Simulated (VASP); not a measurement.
# NaCl (Fm-3m) in VASP: further runs, part 2 of 2

VASP 6.6.1.

## Step 3: Single point, r2SCAN

POSCAR

```
NaCl
1.0
    0.0000000000      2.8026988303      2.8026988303
    2.8026988303      0.0000000000      2.8026988303
    2.8026988303      2.8026988303      0.0000000000
Na Cl
1 1
Direct
    0.0000000000      0.0000000000      0.0000000000
    0.5000000000      0.5000000000      0.5000000000
```

INCAR.step1

```
  PREC = Accurate
  ENCUT = 550
  ISMEAR = 0
  SIGMA = 0.01
  LREAL = F
  LASPH = T
  NELM = 120
  NBANDS = 14
  GGA = PE
  ALGO = Normal
  EDIFF = 1E-5
  LWAVE = T
  LCHARG = F
  GGA_COMPAT = F
```

INCAR.step2

```
  PREC = Accurate
  ENCUT = 550
  EDIFF = 1E-6
  ISMEAR = 0
  SIGMA = 0.01
  LREAL = F
  LASPH = T
  NELM = 120
  ALGO = Normal
  ISIF = 2
  LWAVE = F
  LCHARG = F
  METAGGA = R2SCAN
  LMIXTAU = T
  NBANDS = 14
  ISTART = 1
  GGA_COMPAT = F
```

KPOINTS

```
Automatic mesh
0
Gamma
  4 4 4
```

Potentials or basis: VASP PAW PBE potentials, release 64 (Na_pv, Cl).

Started as:

```
cat potpaw_PBE.64/Na_pv/POTCAR potpaw_PBE.64/Cl/POTCAR > POTCAR
cp INCAR.step1 INCAR
mpirun -np 1 vasp_std > vasp.out
cp INCAR.step2 INCAR
mpirun -np 1 vasp_std > vasp.out
```

Wall time 34 s (1 thread of Intel Xeon Platinum 8488C (Sapphire Rapids), shared host); peak memory 0.16 GiB.

Results (log left out):

| Property | Result |
| --- | --- |
| Free energy | -13.7897 eV |
| Pressure | -0.1 GPa |
| Band gap on the k mesh | 6.00 eV, direct |

Levels at points of the mesh, in eV from the valence-band top:
```tsv
k point	band 5	band 6	band 7	band 8	band 9	band 10
(0.00, 0.00, 0.00)	0.00	0.00	0.00	6.00	11.78	11.78
(0.50, 0.00, 0.00)	-1.98	-0.29	-0.29	7.98	11.77	11.81
(0.50, 0.50, 0.00)	-1.73	-0.63	-0.63	8.50	8.60	12.35
```

Caveat: the k points lie up to 0.49 Å⁻¹ apart; the PAW data sets were made with another functional, which shifts forces and pressure a little. r2SCAN opens gaps a little over a GGA but as a rule still falls short of measured ones.

## Step 4: Single point, PBE

INCAR

```
SYSTEM = NaCl
ALGO = Normal
EDIFF = 1E-6
ENCUT = 500
GGA = PE
GGA_COMPAT = .FALSE.
ISIF = 2
ISMEAR = 0
LASPH = .TRUE.
LCHARG = .FALSE.
LREAL = .FALSE.
LWAVE = .FALSE.
NBANDS = 14
NELM = 120
PREC = Accurate
SIGMA = 0.01
```

KPOINTS

```
k-points
0
G
  8 8 8
  0 0 0
```

POSCAR is that of step 3.

Potentials or basis: VASP PAW PBE potentials, release 64 (Na_pv, Cl).

Started as:

```
cat potpaw_PBE.64/Na_pv/POTCAR potpaw_PBE.64/Cl/POTCAR > POTCAR
mpirun -np 1 vasp_std > vasp.out
```

OUTCAR:

```text
SYSTEM = NaCl
   EDIFF = 1E-6
   ENCUT = 500
   GGA = PE
   ISIF = 2
   ISMEAR = 0
   LASPH = .TRUE.
   LREAL = .FALSE.
   NELM = 120
   PREC = Accurate

 ion  position               nearest neighbor table
   1  0.000  0.000  0.000-
   2  0.500  0.500  0.500-

  LATTYP: Found a face centered cubic cell.
 ALAT       =     5.6053976606

  Lattice vectors:

 A1 = (   0.0000000000,   2.8026988303,   2.8026988303)
 A2 = (   2.8026988303,   0.0000000000,   2.8026988303)
 A3 = (   2.8026988303,   2.8026988303,   0.0000000000)
[... 583 lines left out ...]
      8       7.7541      0.00000
      9       8.9978      0.00000
     10       9.7146      0.00000
     11      11.1774      0.00000
     12      13.8232      0.00000
     13      15.1107      0.00000
     14      16.1233      0.00000

 [... further k-points ...]
[... 5 lines left out ...]
  --------------------------------------------------------------------------------------
  -------------------------------------------------------------------------------------
  Total        0.3345546      0.3345546      0.3345546     -0.0000000      0.0000000      0.0000000
  in kB       12.1735805     12.1735805     12.1735805     -0.0000000      0.0000000      0.0000000
  external PRESSURE =      12.1735805 kB  Pullay stress =       0.0000000 kB

 VOLUME and BASIS-vectors are now :
 -----------------------------------------------------------------------------
  energy-cutoff  :      500.00
  volume of cell :       44.03
      direct lattice vectors                 reciprocal lattice vectors
     0.000000000  2.802698830  2.802698830    -0.178399475  0.178399475  0.178399475
     2.802698830  0.000000000  2.802698830     0.178399475 -0.178399475  0.178399475
     2.802698830  2.802698830  0.000000000     0.178399475  0.178399475 -0.178399475

 POSITION                                       TOTAL-FORCE (eV/Angst)
 -----------------------------------------------------------------------------------
      0.00000      0.00000      0.00000        -0.000000     -0.000000      0.000000
      2.80270      2.80270      2.80270         0.000000      0.000000      0.000000
 -----------------------------------------------------------------------------------
    total drift:                               -0.000000      0.000000      0.000000

  FREE ENERGIE OF THE ION-ELECTRON SYSTEM (eV)
  ---------------------------------------------------
  free  energy   TOTEN  =        -6.7692435356 eV

  energy  without entropy=       -6.7692435356  energy(sigma->0) =       -6.76924354
```

stdout:

```text
POSCAR found type information on POSCAR NaCl
 POSCAR found :  2 types and       2 ions
 scaLAPACK will be used
 LDA part: xc-table for (Slater+PW92), standard interpolation
 POSCAR, INCAR and KPOINTS ok, starting setup
 FFT: planning ... GRIDC
 FFT: planning ... GRID_SOFT
 FFT: planning ... GRID
 WAVECAR not read
 entering main loop
```

Run time: 18 s. Hardware: 1 thread of Intel Xeon Platinum 8488C (Sapphire Rapids), shared host; peak memory 0.16 GiB.

Results:

```yaml
Free_energy: -6.7692 eV
Pressure: 1.2 GPa
Band_gap_on_the_k_mesh: 5.18 eV, direct
```

Levels at points of the mesh, in eV from the valence-band top:
| k point | band 4 | band 5 | band 6 | band 7 | band 8 | band 9 | band 10 | band 11 |
| --- | --- | --- | --- | --- | --- | --- | --- | --- |
| (0.00, 0.00, 0.00) | -12.70 | 0.00 | 0.00 | 0.00 | 5.18 | 11.14 | 11.14 | 11.14 |
| (0.50, 0.00, 0.00) | -12.35 | -1.98 | -0.27 | -0.27 | 7.31 | 10.78 | 11.02 | 11.02 |
| (0.50, 0.50, 0.00) | -12.30 | -1.71 | -0.61 | -0.61 | 7.59 | 8.06 | 11.45 | 14.94 |

As with any semilocal functional, this PBE gap is likely too small.

## Step 5: The runs side by side

```csv
level,k mesh,cutoff (eV),gap on the mesh (eV),pressure (GPa)
PBE,6 × 6 × 6,500,5.18,1.2
r2SCAN,4 × 4 × 4,550,6.00,-0.1
PBE,8 × 8 × 8,500,5.18,1.2
```

Alike in all rows: task single point; potentials or basis VASP PAW PBE potentials, release 64 (Na_pv, Cl); no spin polarisation; cell as given; smearing gaussian 0.01 eV.

Caveats: some runs use coarse meshes; the PAW data sets were made with another functional, which shifts forces and pressure a little (some runs).

Absolute energies hang on the potentials; compare differences alone.
